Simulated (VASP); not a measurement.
# Sn (P6/mmm) in VASP: notebook

The runs below take Sn through relaxation of shape and atoms at fixed volume, with PBE.

Program: VASP 6.6.1. These are calculated values, not measurements. Logs are shortened: lines on timing, memory, paths and dates and some standing lists are left out, and cuts for length are marked.

### Step 1. The cell of the first run

Symmetry: P6/mmm, No. 191, hexagonal system. The conventional cell has a = 2.677 Å, b = 2.677 Å, c = 2.525 Å, α = 90.00°, β = 90.00°, γ = 120.00°. Sn (site symmetry 6/mmm) has 8 Sn at 2.52 to 2.68 Å within 3.3 Å.

This isn't the form of Sn at room conditions, which is tetragonal (white tin).

### Step 2. Relaxation of shape and atoms at fixed volume, PBE

Contents of INCAR:

```
SYSTEM = Sn
ALGO     = Normal         ! electronic algorithm
EDIFF    = 1E-7           ! SCF threshold, eV
EDIFFG   = -0.005         ! ionic threshold
ENCUT    = 500            ! plane-wave cutoff, eV
GGA      = PE             ! functional
GGA_COMPAT= .FALSE.      
IBRION   = 2              ! ionic algorithm
ISIF     = 4              ! what is computed and relaxed
ISMEAR   = -1             ! smearing method
LASPH    = .TRUE.         ! aspherical terms in the spheres
LCHARG   = .FALSE.        ! write CHGCAR
LREAL    = .FALSE.        ! projectors in reciprocal space
LWAVE    = .FALSE.        ! write WAVECAR
NELM     = 120            ! most SCF steps
NELMIN   = 4            
NSW      = 50             ! ionic steps
PREC     = Accurate       ! precision mode
SIGMA    = 0.05           ! smearing width, eV
```

Contents of KPOINTS:

```
k-points
0
G
  13 13 12
  0 0 0
```

Contents of POSCAR:

```
Sn
1.0
    2.6771598073      0.0000000000      0.0000000000
   -1.3385799036      2.3184884031      0.0000000000
    0.0000000000      0.0000000000      2.5247477227
Sn
1
Direct
    0.0000000000      0.0000000000      0.0000000000
```

Potentials or basis: VASP PAW PBE potentials, release 64 (Sn_d).

On the command line:

```bash
cat potpaw_PBE.64/Sn_d/POTCAR > POTCAR
mpirun -np 1 vasp_std > vasp.out
```

OUTCAR:

```text
SYSTEM = Sn
   EDIFF = 1E-7
   EDIFFG = -0.005
   ENCUT = 500
   GGA = PE
   IBRION = 2
   ISIF = 4
   ISMEAR = -1
   LASPH = .TRUE.
   LREAL = .FALSE.
   NELM = 120
   NELMIN = 4
   NSW = 50
   PREC = Accurate

 ion  position               nearest neighbor table
   1  0.000  0.000  0.000-

  LATTYP: Found a hexagonal cell.
 ALAT       =     2.6771598073
 C/A-ratio  =     0.9430694857

  Lattice vectors:

 A1 = (   2.6771598073,   0.0000000000,   0.0000000000)
 A2 = (  -1.3385799036,   2.3184884031,   0.0000000000)
 A3 = (   0.0000000000,   0.0000000000,   2.5247477227)

Analysis of symmetry for initial positions (statically):
=====================================================================
 Subroutine PRICEL returns:
 Original cell was already a primitive cell.

 Routine SETGRP: Setting up the symmetry group for a
 hexagonal supercell.

 Subroutine GETGRP returns: Found 24 space group operations
 (whereof 24 operations were pure point group operations)
 out of a pool of 24 trial point group operations.

The static configuration has the point symmetry D_6h.

Analysis of symmetry for dynamics (positions and initial velocities):
=====================================================================
 Subroutine PRICEL returns:
 Original cell was already a primitive cell.

 Routine SETGRP: Setting up the symmetry group for a
 hexagonal supercell.

 Subroutine GETGRP returns: Found 24 space group operations
 (whereof 24 operations were pure point group operations)
 out of a pool of 24 trial point group operations.

The dynamic configuration has the point symmetry D_6h.

 Subroutine INISYM returns: Found 24 space group operations
 (whereof 24 operations are pure point group operations),
 and found     1 'primitive' translations

----------------------------------------------------------------------------------------

                                     Primitive cell

  volume of cell :      15.6710

  direct lattice vectors                    reciprocal lattice vectors
     2.677159807  0.000000000  0.000000000     0.373530186  0.215657753  0.000000000
    -1.338579904  2.318488403  0.000000000     0.000000000  0.431315507  0.000000000
     0.000000000  0.000000000  2.524747723     0.000000000  0.000000000  0.396079177

  length of vectors
     2.677159807  2.677159807  2.524747723     0.431315507  0.431315507  0.396079177

  position of ions in fractional coordinates (direct lattice)
     0.000000000  0.000000000  0.000000000

  ion indices of the primitive-cell ions
   primitive index   ion index
                 1           1

----------------------------------------------------------------------------------------

 KPOINTS: k-points

Automatic generation of k-mesh.
 Grid dimensions read from file:
 generate k-points for:   13   13   12

 Generating k-lattice:

  Cartesian coordinates                     Fractional coordinates (reciprocal lattice)
     0.028733091  0.016589058  0.000000000     0.076923077  0.000000000  0.000000000
     0.000000000  0.033178116  0.000000000     0.000000000  0.076923077  0.000000000
     0.000000000  0.000000000  0.033006598     0.000000000  0.000000000  0.083333333

  Length of vectors
     0.033178116  0.033178116  0.033006598

  Shift w.r.t. Gamma in fractional coordinates (k-lattice)
     0.000000000  0.000000000  0.000000000

 Subroutine IBZKPT returns following result:
 ===========================================

 Found    147 irreducible k-points:

 Following reciprocal coordinates:
            Coordinates               Weight
  0.000000  0.000000  0.000000      1.000000
  0.076923  0.000000  0.000000      6.000000
  0.153846  0.000000  0.000000      6.000000
  0.230769  0.000000  0.000000      6.000000
  0.307692  0.000000  0.000000      6.000000
  0.384615  0.000000  0.000000      6.000000
[... 16 lines left out ...]
  0.076923  0.000000  0.083333     12.000000
  0.153846  0.000000  0.083333     12.000000
 [... further k-points ...]
   k-points           NKPTS =    147   k-points in BZ     NKDIM =    147   number of bands    NBANDS=     11
   number of dos      NEDOS =    301   number of ions     NIONS =      1
   total plane-waves  NPLWV =   7200
   dimension x,y,z NGX =    20 NGY =   20 NGZ =   18
   dimension x,y,z NGXF=    40 NGYF=   40 NGZF=   36
   ions per type =               1
   NGX,Y,Z   is equivalent  to a cutoff of  12.42, 12.42, 11.85 a.u.
   NGXF,Y,Z  is equivalent  to a cutoff of  24.84, 24.84, 23.70 a.u.
 SYSTEM =  Sn
   PREC   = accura    normal or accurate (medium, high low for compatibility)
   ISTART =      0    job   : 0-new  1-cont  2-samecut
   ICHARG =      2    charge: 1-file 2-atom 10-const
   ISPIN  =      1    spin polarized calculation?
   LNONCOLLINEAR =      F non collinear calculations
   LSORBIT =      F    spin-orbit coupling
   LASPH  =      T    aspherical Exc in radial PAW
   ENCUT  =  500.0 eV  36.75 Ry    6.06 a.u.   4.88  4.88  4.60*2*pi/ulx,y,z
   NELM   =    120;   NELMIN=  4; NELMDL= -5     # of ELM steps
   EDIFF  = 0.1E-06   stopping-criterion for ELM
   LREAL  =      F    real-space projection
   EDIFFG = -.5E-02   stopping-criterion for IOM
   NSW    =     50    number of steps for IOM
   IBRION =      2    ionic relax: 0-MD 1-quasi-New 2-CG
   NFREE  =      1    steps in history (QN), initial steepest desc. (CG)
   ISIF   =      4    stress and relaxation
   ISYM   =      2    0-nonsym 1-usesym 2-fastsym
   POTIM  = 0.5000    time-step for ionic-motion
   TEBEG  =    0.0;   TEEND  =   0.0 temperature during run
   PSTRESS=    0.0 pullay stress
   NELECT =      14.0000    total number of electrons
   NUPDOWN=      -1.0000    fix difference up-down
   EMIN   =  10.00;   EMAX   =-10.00  energy-range for DOS
   EFERMI =   0.00;   METHOD = LEGACY
   ISMEAR =    -1;   SIGMA  =   0.05  broadening in eV -4-tet -1-fermi 0-gaus
   EFERMI_NEDOS =   21; number of points for ismear=-14 and -15
   IALGO  =     38    algorithm
   IMIX   =      4    mixing-type and parameters
     AMIX     =   0.40;   BMIX     =  1.00
     AMIX_MAG =   1.60;   BMIX_MAG =  1.00
  volume/ion in A,a.u.               =      15.67       105.75
  Fermi-wavevector in a.u.,A,eV,Ry     =   1.576710  2.979550 33.824272  2.486014
  Thomas-Fermi vector in A             =   2.677502
   LORBIT       =      0    0 simple, 1 ext, 2 COOP (PROOUT), +10 PAW based schemes
   GGA     = PE    functional components
   LHFCALC =     F    Hartree Fock is set to
   AEXX    =    0.0000 exact exchange contribution
   IVDW    =     0    specifies the selected vdW correction
   LEPSILON=     F    determine dielectric tensor
   LRPA    =     F    only Hartree local field effects (RPA)
 conjugate gradient relaxation of ions
 non-spin polarized calculation
  energy-cutoff  :      500.00
  volume of cell :       15.67
 maximum number of plane-waves:       411
 NGX is ok and might be reduce to    20

 number of electron      13.9999995 magnetization

 Free energy of the ion-electron system (eV)
  ---------------------------------------------------
  ext. energy  EPLUGINS =         0.00000000
  ---------------------------------------------------
  free energy    TOTEN  =        -1.16322650 eV

  energy without entropy =       -1.15926552  energy(sigma->0) =       -1.16124601

 E-fermi :  17.4349     XC(G=0): -13.1864

 val. band max:       17.3110857847   @ k =   0.3846   0.2308   0.3333
 cond. band min:      17.4548640182   @ k =   0.3846   0.1538   0.0000
 fundamental gap:      0.1437782335
 Fermi energy:        17.4348759694

 k-point     1 :       0.0000    0.0000    0.0000
  band No.  band energies     occupation
      1      -6.7021      2.00000
      2      -5.8453      2.00000
      3      -5.8453      2.00000
      4      -4.9139      2.00000
      5      -4.9139      2.00000
      6       0.3715      2.00000
      7      24.1664      0.00000
      8      27.6470      0.00000
      9      28.3739      0.00000
     10      28.3739      0.00000
     11      29.0623      0.00000

 k-point     2 :       0.0769    0.0000    0.0000
  band No.  band energies     occupation
      1      -6.6746      2.00000
      2      -5.8633      2.00000
      3      -5.7927      2.00000
      4      -4.9405      2.00000
      5      -4.9198      2.00000
      6       0.5564      2.00000
      7      24.4057      0.00000
      8      26.1007      0.00000
      9      27.4934      0.00000
     10      27.7174      0.00000
     11      29.1843      0.00000

 k-point     3 :       0.1538    0.0000    0.0000
  band No.  band energies     occupation
      1      -6.6053      2.00000
      2      -5.9101      2.00000
      3      -5.6449      2.00000
      4      -5.0136      2.00000
      5      -4.9362      2.00000
      6       1.1199      2.00000
      7      22.7176      0.00000
      8      25.1097      0.00000
      9      25.8771      0.00000
     10      27.4205      0.00000
     11      29.3113      0.00000

 k-point     4 :       0.2308    0.0000    0.0000
  band No.  band energies     occupation
      1      -6.5304      2.00000
      2      -5.9623      2.00000
      3      -5.4310      2.00000
      4      -5.1149      2.00000
      5      -4.9592      2.00000
      6       2.0801      2.00000
      7      19.2264      0.00000
      8      24.2900      0.00000
      9      26.2368      0.00000
     10      27.1396      0.00000
     11      29.4446      0.00000
[... 239 lines left out ...]
 k-point    22 :       0.0000    0.0000    0.0833
  band No.  band energies     occupation
      1      -6.6216      2.00000
      2      -5.8393      2.00000
      3      -5.8393      2.00000
      4      -4.9498      2.00000
      5      -4.9498      2.00000
      6       0.5547      2.00000
      7      22.2009      0.00000
      8      27.7806      0.00000
      9      28.6621      0.00000
     10      28.6621      0.00000
     11      30.9669      0.00000

 k-point    23 :       0.0769    0.0000    0.0833
  band No.  band energies     occupation
      1      -6.5929      2.00000
      2      -5.8570      2.00000
      3      -5.7869      2.00000
      4      -4.9785      2.00000
      5      -4.9560      2.00000
      6       0.7400      2.00000
      7      22.3951      0.00000
      8      26.3077      0.00000
      9      27.7520      0.00000
     10      27.9215      0.00000
     11      31.1331      0.00000

 k-point    24 :       0.1538    0.0000    0.0833
  band No.  band energies     occupation
      1      -6.5217      2.00000
      2      -5.9015      2.00000
      3      -5.6395      2.00000
      4      -5.0569      2.00000
      5      -4.9730      2.00000
      6       1.3041      2.00000
      7      22.6357      0.00000
      8      23.2710      0.00000
      9      26.1152      0.00000
     10      27.6039      0.00000
     11      31.3924      0.00000

 [... further k-points ...]

------------------------ aborting loop because EDIFF is reached ----------------------------------------

  FORCE on cell =-STRESS in cart. coord.  units (eV):
  Direction    XX          YY          ZZ          XY          YZ          ZX
  --------------------------------------------------------------------------------------
  -------------------------------------------------------------------------------------
  Total       11.5184370     11.5184370     11.5132148      0.0000000     -0.0000000      0.0000000
  in kB     1177.6247352   1177.6247352   1177.0908264      0.0000000     -0.0000000      0.0000000
  external PRESSURE =    1177.4467656 kB  Pullay stress =       0.0000000 kB

 VOLUME and BASIS-vectors are now :
 -----------------------------------------------------------------------------
  energy-cutoff  :      500.00
  volume of cell :       15.67
      direct lattice vectors                 reciprocal lattice vectors
     2.677159807  0.000000000  0.000000000     0.373530186  0.215657753  0.000000000
    -1.338579904  2.318488403  0.000000000     0.000000000  0.431315507  0.000000000
     0.000000000  0.000000000  2.524747723     0.000000000  0.000000000  0.396079177

 POSITION                                       TOTAL-FORCE (eV/Angst)
 -----------------------------------------------------------------------------------
      0.00000      0.00000      0.00000         0.000000      0.000000      0.000000
 -----------------------------------------------------------------------------------
    total drift:                                0.000000      0.000000     -0.000000

  FREE ENERGIE OF THE ION-ELECTRON SYSTEM (eV)
  ---------------------------------------------------
  free  energy   TOTEN  =        -1.1632264957 eV

  energy  without entropy=       -1.1592655176  energy(sigma->0) =       -1.16124601

 reached required accuracy - stopping structural energy minimisation
```

Run time: 20 s. Hardware: 1 thread of Intel Xeon 8481C, shared host; peak memory 0.14 GiB.

What came out:

```yaml
Free_energy: -1.1632 eV
Pressure_after_relaxing: 117.7 GPa
Band_gap_on_the_k_mesh: zero (bands 7 and 8 overlap by 11.87 eV)
```

Final structure:
```
Sn
1.0
     2.67716    0.00000    0.00000
    -1.33858    2.31849    0.00000
     0.00000    0.00000    2.52475
Sn
1
Cartesian
  0.0000 0.0000 0.0000
```

Caveat: spin-orbit coupling is left out, which moves the levels of the heavy elements.

### Step 3. Relaxation of shape and atoms at fixed volume, PBE

This run uses another cell than the first one, of 27.07 Å³/atom.

Contents of INCAR:

```
SYSTEM = Sn
ALGO = Normal ; EDIFF = 1E-7
EDIFFG = -0.005 ; ENCUT = 500
GGA = PE ; GGA_COMPAT = .False.
IBRION = 2 ; ISIF = 4
ISMEAR = -1 ; LASPH = .True.
LCHARG = .False. ; LREAL = .False.
LWAVE = .False. ; NELM = 120
NELMIN = 4 ; NSW = 50
PREC = Accurate ; SIGMA = 0.05
```

Contents of KPOINTS:

```
k-points
0
Gamma
  13 13 12
  0 0 0
```

Contents of POSCAR:

```
Sn
1.0
    3.2121410052      0.0000000000      0.0000000000
   -1.6060705026      2.7817957111      0.0000000000
    0.0000000000      0.0000000000      3.0292721659
Sn
1
Direct
    0.0000000000      0.0000000000      0.0000000000
```

Potentials or basis: VASP PAW PBE potentials, release 64 (Sn_d).

On the command line:

```bash
cat potpaw_PBE.64/Sn_d/POTCAR > POTCAR
mpirun -np 1 vasp_std > vasp.out
```

It took 42 s on 1 thread of Intel Xeon 8481C, shared host; peak memory 0.17 GiB.

The run converged. Its results:

* Free energy: -3.7992 eV
* Energy gained by relaxing: 0.0 meV/atom
* Ionic steps: 3
* Pressure after relaxing: 2.7 GPa
* Band gap on the k mesh: zero (bands 7 and 8 overlap by 7.71 eV)

Final structure:
```xyz
1
Lattice="3.2132 0.0000 0.0000 -1.6066 2.7827 0.0000 0.0000 0.0000 3.0274" Properties=species:S:1:pos:R:3 pbc="T T T"
Sn    0.0000    0.0000    0.0000
```

Levels at points of the mesh, in eV from the Fermi level:
```csv
k point,band 5,band 6,band 7,band 8,band 9,band 10
"(0.00, 0.00, 0.00)",-21.31,-11.19,5.33,7.13,7.13,8.79
"(0.00, 0.00, 0.50)",-21.36,-8.02,-4.94,10.03,10.03,12.69
```

Caveat: spin-orbit coupling is left out, which moves the levels of the heavy elements.

The gap in the log of VASP goes by the Fermi energy; the results here count the filled bands.